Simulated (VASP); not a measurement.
# Bi in VASP: notebook

Runs on Bi. Level: PBE+D3(BJ). Tasks: single point.

Program: VASP 6.6.1. These are calculated values, not measurements. Logs are shortened: lines on timing, memory, paths and dates and some standing lists are left out, and cuts for length are marked.

## (1) The cell of the first run

The cell holds a slab with vacuum, 2 atoms: a = 4.280 Å, b = 4.280 Å, c = 29.285 Å, α = 90.00°, β = 90.00°, γ = 120.00°.

## (2) Single point, PBE+D3(BJ)

The input, INCAR:

```
SYSTEM = Bi
  PREC = Accurate
  ENCUT = 400
  EDIFF = 1E-6
  ISMEAR = -1
  SIGMA = 0.02
  LREAL = .FALSE.
  LASPH = .TRUE.
  NELM = 120
  ALGO = Normal
  ISIF = 2
  LWAVE = .FALSE.
  LCHARG = .TRUE.
  LDIPOL = .TRUE.
  IDIPOL = 3
  DIPOL = 0.5 0.5 0.500
  GGA = PE
  IVDW = 12
  LELF = .TRUE.
  LVHAR = .TRUE.
  LVACPOTAV = .TRUE.
  NBANDS = 22
  GGA_COMPAT = .FALSE.
  NELMDL = -8
```

The input, KPOINTS:

```
Automatic mesh
0
G
  9 9 1
  0 0 0
```

The input, POSCAR:

```
Bi
1.0
    4.2796358711      0.0000000000      0.0000000000
   -2.1398179355      3.7062733833      0.0000000000
    0.0000000000      0.0000000000     29.2845192140
Bi
2
Direct
    0.3333333333      0.6666666667      0.4701726007
    0.6666666667      0.3333333333      0.5298273993
```

Potentials or basis: VASP PAW PBE potentials, release 64 (Bi_d).

Started as:

```
> cat potpaw_PBE.64/Bi_d/POTCAR > POTCAR
> mpirun -np 1 vasp_std > vasp.out
```

OUTCAR:

```text
SYSTEM = Bi
   PREC = Accurate
   ENCUT = 400
   EDIFF = 1E-6
   ISMEAR = -1
   LREAL = .FALSE.
   LASPH = .TRUE.
   NELM = 120
   ISIF = 2
   GGA = PE
   IVDW = 12
   NELMDL = -8
 IVDW          = 12

 ion  position               nearest neighbor table
   1  0.333  0.667  0.470-   2 3.03   2 3.03   2 3.03
   2  0.667  0.333  0.530-   1 3.03   1 3.03   1 3.03

  LATTYP: Found a hexagonal cell.
 ALAT       =     4.2796358711
 C/A-ratio  =     6.8427595468

  Lattice vectors:

 A1 = (   4.2796358711,   0.0000000000,   0.0000000000)
 A2 = (  -2.1398179355,   3.7062733833,   0.0000000000)
 A3 = (   0.0000000000,   0.0000000000,  29.2845192140)

Analysis of symmetry for initial positions (statically):
=====================================================================
 Subroutine PRICEL returns:
 Original cell was already a primitive cell.

 Routine SETGRP: Setting up the symmetry group for a
 hexagonal supercell.

 Subroutine GETGRP returns: Found 12 space group operations
 (whereof 12 operations were pure point group operations)
 out of a pool of 24 trial point group operations.

The static configuration has the point symmetry D_3d.

Analysis of symmetry for dynamics (positions and initial velocities):
=====================================================================
 Subroutine PRICEL returns:
 Original cell was already a primitive cell.

 Routine SETGRP: Setting up the symmetry group for a
 hexagonal supercell.

 Subroutine GETGRP returns: Found 12 space group operations
 (whereof 12 operations were pure point group operations)
 out of a pool of 24 trial point group operations.

The dynamic configuration has the point symmetry D_3d.

 Subroutine INISYM returns: Found 12 space group operations
 (whereof 12 operations are pure point group operations),
 and found     1 'primitive' translations

----------------------------------------------------------------------------------------

                                     Primitive cell

  volume of cell :     464.4964

  direct lattice vectors                    reciprocal lattice vectors
     4.279635871  0.000000000  0.000000000     0.233664739  0.134906400  0.000000000
    -2.139817935  3.706273383  0.000000000     0.000000000  0.269812800  0.000000000
     0.000000000  0.000000000 29.284519214     0.000000000  0.000000000  0.034147735

  length of vectors
     4.279635871  4.279635871 29.284519214     0.269812800  0.269812800  0.034147735
[... 68 lines left out ...]
   EDIFF  = 0.1E-05   stopping-criterion for ELM
   LREAL  =      F    real-space projection
   EDIFFG = 0.1E-04   stopping-criterion for IOM
   NSW    =      0    number of steps for IOM
   IBRION =     -1    ionic relax: 0-MD 1-quasi-New 2-CG
   NFREE  =      0    steps in history (QN), initial steepest desc. (CG)
   ISIF   =      2    stress and relaxation
   ISYM   =      2    0-nonsym 1-usesym 2-fastsym
   POTIM  = 0.5000    time-step for ionic-motion
   TEBEG  =    0.0;   TEEND  =   0.0 temperature during run
   PSTRESS=    0.0 pullay stress
   NELECT =      30.0000    total number of electrons
   NUPDOWN=      -1.0000    fix difference up-down
   EMIN   =  10.00;   EMAX   =-10.00  energy-range for DOS
   EFERMI =   0.00;   METHOD = LEGACY
   ISMEAR =    -1;   SIGMA  =   0.02  broadening in eV -4-tet -1-fermi 0-gaus
   EFERMI_NEDOS =   21; number of points for ismear=-14 and -15
   IALGO  =     38    algorithm
   IMIX   =      4    mixing-type and parameters
     AMIX     =   0.40;   BMIX     =  1.00
     AMIX_MAG =   1.60;   BMIX_MAG =  1.00
  volume/ion in A,a.u.               =     232.25      1567.29
  Fermi-wavevector in a.u.,A,eV,Ry     =   0.656832  1.241233  5.869942  0.431429
  Thomas-Fermi vector in A             =   1.728149
   LORBIT       =      0    0 simple, 1 ext, 2 COOP (PROOUT), +10 PAW based schemes
   GGA     = PE    functional components
   LHFCALC =     F    Hartree Fock is set to
   AEXX    =    0.0000 exact exchange contribution
   IVDW    =    12    specifies the selected vdW correction
   LEPSILON=     F    determine dielectric tensor
   LRPA    =     F    only Hartree local field effects (RPA)
 non-spin polarized calculation
  energy-cutoff  :      400.00
  volume of cell :      464.50
 maximum number of plane-waves:      8467
 NGX is ok and might be reduce to    28

 dipolmoment           0.000000      0.000000     -0.000000 electrons x Angstroem

 number of electron      29.9999976 magnetization

 dipolmoment           0.000000      0.000000      0.000000 electrons x Angstroem

 Free energy of the ion-electron system (eV)
  ---------------------------------------------------
  ext. energy  EPLUGINS =         0.00000000
  ---------------------------------------------------
  free energy    TOTEN  =        -7.54508824 eV

  energy without entropy =       -7.54508823  energy(sigma->0) =       -7.54508824

 E-fermi :  -2.1682     XC(G=0):  -1.9208

 val. band max:       -2.4603383643   @ k =   0.0000   0.0000   0.0000
 cond. band min:      -1.8899323116   @ k =   0.0000   0.0000   0.0000
 fundamental gap:      0.5704060527
 Fermi energy:        -2.1682433169

 k-point     1 :       0.0000    0.0000    0.0000
  band No.  band energies     occupation
      1     -25.1934      2.00000
      2     -25.1934      2.00000
      3     -25.0599      2.00000
      4     -25.0599      2.00000
      5     -25.0392      2.00000
      6     -24.8782      2.00000
[... 289 lines left out ...]
     21       4.0856      0.00000
     22       4.6044      0.00000

------------------------ aborting loop because EDIFF is reached ----------------------------------------

 Edisp (eV)   -0.45050

 E8    (eV) :    -0.2378

  FORCE on cell =-STRESS in cart. coord.  units (eV):
  Direction    XX          YY          ZZ          XY          YZ          ZX
  --------------------------------------------------------------------------------------
  -------------------------------------------------------------------------------------
  Total      -0.04661    -0.04661    -0.02025    -0.00000     0.00000    -0.00000
  in kB      -0.16076    -0.16076    -0.06984    -0.00000     0.00000    -0.00000
  external pressure =       -0.13 kB  Pullay stress =        0.00 kB

 VOLUME and BASIS-vectors are now :
 -----------------------------------------------------------------------------
  energy-cutoff  :      400.00
  volume of cell :      464.50
      direct lattice vectors                 reciprocal lattice vectors
     4.279635871  0.000000000  0.000000000     0.233664739  0.134906400  0.000000000
    -2.139817935  3.706273383  0.000000000     0.000000000  0.269812800  0.000000000
     0.000000000  0.000000000 29.284519214     0.000000000  0.000000000  0.034147735

 POSITION                                       TOTAL-FORCE (eV/Angst)
 -----------------------------------------------------------------------------------
     -0.00000      2.47085     13.76878        -0.000000      0.000000     -0.015827
      2.13982      1.23542     15.51574         0.000000     -0.000000      0.015827
 -----------------------------------------------------------------------------------
    total drift:                                0.000000      0.000000      0.000000

  FREE ENERGIE OF THE ION-ELECTRON SYSTEM (eV)
  ---------------------------------------------------
  free  energy   TOTEN  =        -7.9955854697 eV

  energy  without entropy=       -7.9955854560  energy(sigma->0) =       -7.99558546

 vacuum level on the upper side and lower side of the slab         1.568         1.568
```

OSZICAR:

```text
N       E                     dE             d eps       ncg     rms          rms(c)
DAV:   1     0.194563520093E+03    0.19456E+03   -0.12318E+04   768   0.812E+02
DAV:   2     0.655042301541E+01   -0.18801E+03   -0.18426E+03   622   0.269E+02
DAV:   3    -0.713651508081E+01   -0.13687E+02   -0.13638E+02   624   0.892E+01
[... 16 lines left out ...]
DAV:  20    -0.754507178207E+01   -0.22934E-04   -0.18036E-06   474   0.567E-03    0.828E-04
DAV:  21    -0.754507989453E+01   -0.81125E-05   -0.21433E-07   482   0.276E-03    0.274E-04
DAV:  22    -0.754508397376E+01   -0.40792E-05   -0.77287E-08   460   0.121E-03    0.204E-04
DAV:  23    -0.754508756603E+01   -0.35923E-05   -0.11287E-07   440   0.844E-04    0.858E-05
DAV:  24    -0.754508824413E+01   -0.67810E-06   -0.12815E-08   414   0.498E-04
   1 F= -.79955855E+01 E0= -.79955855E+01  d E =-.136646E-07
```

It took 4.2 min on 1 thread of Intel Xeon (Emerald Rapids), shared host; peak memory 0.41 GiB.

Results:

| Property | Result |
| --- | --- |
| Free energy | -7.9956 eV |
| Largest force | 0.016 eV/Å |
| Dispersion energy per atom | -0.225 eV |

Forces on the atoms (eV/Å):
```
Bi   0.000  0.000 -0.016
Bi   0.000  0.000  0.016
```

Levels at points of the mesh, in eV from the Fermi level:
```
           k point  band 11  band 12  band 13  band 14  band 15  band 16  band 17  band 18  band 19  band 20
(0.00, 0.00, 0.00)   -12.85    -8.87    -1.29    -0.29    -0.29     0.28     2.25     2.25     3.35     3.40
```

Caveat: spin-orbit coupling is left out, which moves the levels of the heavy elements.

## (3) Single point, PBE+D3(BJ) (a layer taken out of the bulk)

The input, INCAR:

```
PREC = Accurate ; ENCUT = 520
EDIFF = 1E-6 ; ISMEAR = 0
SIGMA = 0.02 ; LREAL = False
LASPH = True ; NELM = 80
ALGO = Normal ; ISIF = 2
LWAVE = False ; LCHARG = False
LDIPOL = True ; IDIPOL = 3
DIPOL = 0.5 0.5 0.500 ; GGA = PE
IVDW = 12 ; NBANDS = 22
```

The input, KPOINTS:

```
Automatic mesh
0
Gamma
  9 9 1
```

POSCAR is that of step 2.

Potentials or basis: VASP PAW PBE potentials, release 64 (Bi_d).

Started as:

```
> cat potpaw_PBE.64/Bi_d/POTCAR > POTCAR
> mpirun -np 1 vasp_std > vasp.out
```

It took 2.1 min on 1 thread of Intel Xeon Platinum 8488C (Sapphire Rapids), shared host; peak memory 0.55 GiB.

It converged, with:

| Property | Result |
| --- | --- |
| Free energy | -7.9958 eV |
| Largest force | 0.017 eV/Å |
| Dispersion energy per atom | -0.225 eV |

Forces on the atoms (eV/Å):
```
Bi   0.000  0.000 -0.017
Bi   0.000  0.000  0.017
```

Levels at points of the mesh, in eV from the Fermi level:
| k point | band 12 | band 13 | band 14 | band 15 | band 16 | band 17 | band 18 | band 19 |
| --- | --- | --- | --- | --- | --- | --- | --- | --- |
| (0.00, 0.00, 0.00) | -8.73 | -1.15 | -0.15 | -0.15 | 0.42 | 2.39 | 2.39 | 3.49 |

Caveat: the cell differs from its parent crystal (a layer taken out of the bulk); spin-orbit coupling is left out, which moves the levels of the heavy elements.

## (4) Single point, PBE+D3(BJ) (a layer taken out of the bulk)

The input, INCAR:

```
PREC     = Accurate       # precision mode
ENCUT    = 520            # plane-wave cutoff, eV
EDIFF    = 1E-7           # SCF threshold, eV
ISMEAR   = 0              # smearing method
SIGMA    = 0.02           # smearing width, eV
LREAL    = F              # projectors in reciprocal space
LASPH    = T              # aspherical terms in the spheres
NELM     = 60             # most SCF steps
ALGO     = Normal         # electronic algorithm
ISIF     = 2              # what is computed and relaxed
LWAVE    = F              # write WAVECAR
LCHARG   = F              # write CHGCAR
LDIPOL   = T            
IDIPOL   = 3            
DIPOL    = 0.5 0.5 0.500
GGA      = PE             # functional
IVDW     = 12             # dispersion correction
NBANDS   = 22             # bands
```

KPOINTS is that of step 3.

The input, POSCAR:

```
Bi
1.0
    4.5331841673      0.0000000000      0.0000000000
   -2.2665920836      3.9258526489      0.0000000000
    0.0000000000      0.0000000000     29.2845192140
Bi
2
Direct
    0.3333333333      0.6666666667      0.4719602771
    0.6666666667      0.3333333333      0.5280397229
```

Potentials or basis: VASP PAW PBE potentials, release 64 (Bi_d).

Started as:

```
> cat potpaw_PBE.64/Bi_d/POTCAR > POTCAR
> mpirun -np 1 vasp_std > vasp.out
```

OUTCAR:

```text
PREC = Accurate
   ENCUT = 520
   EDIFF = 1E-7
   ISMEAR = 0
   LREAL = F
   LASPH = T
   NELM = 60
   ISIF = 2
   GGA = PE
   IVDW = 12
 IVDW          = 12

 ion  position               nearest neighbor table
   1  0.333  0.667  0.472-   2 3.09   2 3.09   2 3.09
   2  0.667  0.333  0.528-   1 3.09   1 3.09   1 3.09

  LATTYP: Found a hexagonal cell.
 ALAT       =     4.5331841673
 C/A-ratio  =     6.4600329775

  Lattice vectors:

 A1 = (   4.5331841673,   0.0000000000,   0.0000000000)
 A2 = (  -2.2665920836,   3.9258526489,   0.0000000000)
 A3 = (   0.0000000000,   0.0000000000,  29.2845192140)

Analysis of symmetry for initial positions (statically):
=====================================================================
 Subroutine PRICEL returns:
 Original cell was already a primitive cell.

 Routine SETGRP: Setting up the symmetry group for a
 hexagonal supercell.

 Subroutine GETGRP returns: Found 12 space group operations
 (whereof 12 operations were pure point group operations)
 out of a pool of 24 trial point group operations.

The static configuration has the point symmetry D_3d.

Analysis of symmetry for dynamics (positions and initial velocities):
=====================================================================
 Subroutine PRICEL returns:
 Original cell was already a primitive cell.

 Routine SETGRP: Setting up the symmetry group for a
 hexagonal supercell.

 Subroutine GETGRP returns: Found 12 space group operations
 (whereof 12 operations were pure point group operations)
 out of a pool of 24 trial point group operations.

The dynamic configuration has the point symmetry D_3d.

 Subroutine INISYM returns: Found 12 space group operations
 (whereof 12 operations are pure point group operations),
 and found     1 'primitive' translations

[... 102 lines left out ...]
  volume/ion in A,a.u.               =     260.58      1758.50
  Fermi-wavevector in a.u.,A,eV,Ry     =   0.632106  1.194508  5.436321  0.399558
  Thomas-Fermi vector in A             =   1.695309
   LORBIT       =      0    0 simple, 1 ext, 2 COOP (PROOUT), +10 PAW based schemes
   GGA     = PE    functional components
   LHFCALC =     F    Hartree Fock is set to
   AEXX    =    0.0000 exact exchange contribution
   IVDW    =    12    specifies the selected vdW correction
   LEPSILON=     F    determine dielectric tensor
   LRPA    =     F    only Hartree local field effects (RPA)
 non-spin polarized calculation
 Gauss-broadening in eV      SIGMA  =   0.02
  energy-cutoff  :      520.00
  volume of cell :      521.17
 maximum number of plane-waves:     14155
 NGX is ok and might be reduce to    36

 dipolmoment           0.000000      0.000000     -0.000000 electrons x Angstroem

 number of electron      30.0000000 magnetization

 dipolmoment           0.000000      0.000000      0.000000 electrons x Angstroem

 Free energy of the ion-electron system (eV)
  ---------------------------------------------------
  ext. energy  EPLUGINS =         0.00000000
  ---------------------------------------------------
  free energy    TOTEN  =        -7.49384624 eV

  energy without entropy =       -7.49384624  energy(sigma->0) =       -7.49384624

 E-fermi :  -3.0757     XC(G=0):  -1.7929

 val. band max:       -3.2093018917   @ k =   0.0000   0.0000   0.0000
 cond. band min:      -2.6726960128   @ k =   0.0000   0.0000   0.0000
 fundamental gap:      0.5366058789
 Fermi energy:        -3.0757081286

 k-point     1 :       0.0000    0.0000    0.0000
  band No.  band energies     occupation
      1     -25.4097      2.00000
      2     -25.4097      2.00000
      3     -25.3027      2.00000
      4     -25.3027      2.00000
      5     -25.2653      2.00000
      6     -25.1482      2.00000
[... 289 lines left out ...]
     21       3.3546      0.00000
     22       4.0887      0.00000

------------------------ aborting loop because EDIFF is reached ----------------------------------------

 vacuum level on the upper side and lower side of the slab       (xc-potential included)        -0.006        -0.006

 Edisp (eV)   -0.39947

 E8    (eV) :    -0.2110

  FORCE on cell =-STRESS in cart. coord.  units (eV):
  Direction    XX          YY          ZZ          XY          YZ          ZX
  --------------------------------------------------------------------------------------
  -------------------------------------------------------------------------------------
  Total      -1.70442    -1.70442     0.06291    -0.00000    -0.00000     0.00000
  in kB      -5.23976    -5.23976     0.19339    -0.00000    -0.00000     0.00000
  external pressure =       -3.43 kB  Pullay stress =        0.00 kB

 VOLUME and BASIS-vectors are now :
 -----------------------------------------------------------------------------
  energy-cutoff  :      520.00
  volume of cell :      521.17
      direct lattice vectors                 reciprocal lattice vectors
     4.533184167  0.000000000  0.000000000     0.220595494  0.127360868  0.000000000
    -2.266592084  3.925852649  0.000000000     0.000000000  0.254721735  0.000000000
     0.000000000  0.000000000 29.284519214     0.000000000  0.000000000  0.034147735

 POSITION                                       TOTAL-FORCE (eV/Angst)
 -----------------------------------------------------------------------------------
     -0.00000      2.61724     13.82113         0.000000     -0.000000     -0.058475
      2.26659      1.30862     15.46339        -0.000000      0.000000      0.058475
 -----------------------------------------------------------------------------------
    total drift:                               -0.000000      0.000000      0.000000

  FREE ENERGIE OF THE ION-ELECTRON SYSTEM (eV)
  ---------------------------------------------------
  free  energy   TOTEN  =        -7.8933147235 eV

  energy  without entropy=       -7.8933147235  energy(sigma->0) =       -7.89331472

 vacuum level on the upper side and lower side of the slab         1.405         1.405
```

It took 2.4 min on 1 thread of Intel Xeon Platinum 8488C (Sapphire Rapids), shared host; peak memory 0.61 GiB.

Results:

- Free energy: -7.8933 eV
- Largest force: 0.058 eV/Å
- Dispersion energy per atom: -0.200 eV

Forces in eV/Å, atoms in the order of the input:
```
Bi   0.000  0.000 -0.058
Bi   0.000  0.000  0.058
```

Caveat: the cell differs from its parent crystal (a layer taken out of the bulk); spin-orbit coupling is left out, which moves the levels of the heavy elements.

## (5) Summary

| cell | cutoff (eV) | smearing | largest force (eV/Å) |
| --- | --- | --- | --- |
| a = 4.280, b = 4.280, c = 29.285 Å, angles 90.0, 90.0, 120.0°, 2 atoms, atomic positions A | 400 | fermi-dirac 0.02 eV | 0.02 |
| a = 4.280, b = 4.280, c = 29.285 Å, angles 90.0, 90.0, 120.0°, 2 atoms, atomic positions A | 520 | gaussian 0.02 eV | 0.02 |
| a = 4.533, b = 4.533, c = 29.285 Å, angles 90.0, 90.0, 120.0°, 2 atoms, atomic positions B | 520 | gaussian 0.02 eV | 0.06 |

Alike in all rows: task single point; level PBE+D3(BJ); potentials or basis VASP PAW PBE potentials, release 64 (Bi_d); no spin polarisation; k mesh 9 × 9 × 1.

Caveats: spin-orbit coupling is left out, which moves the levels of the heavy elements.

Absolute energies hang on the potentials; compare differences alone.
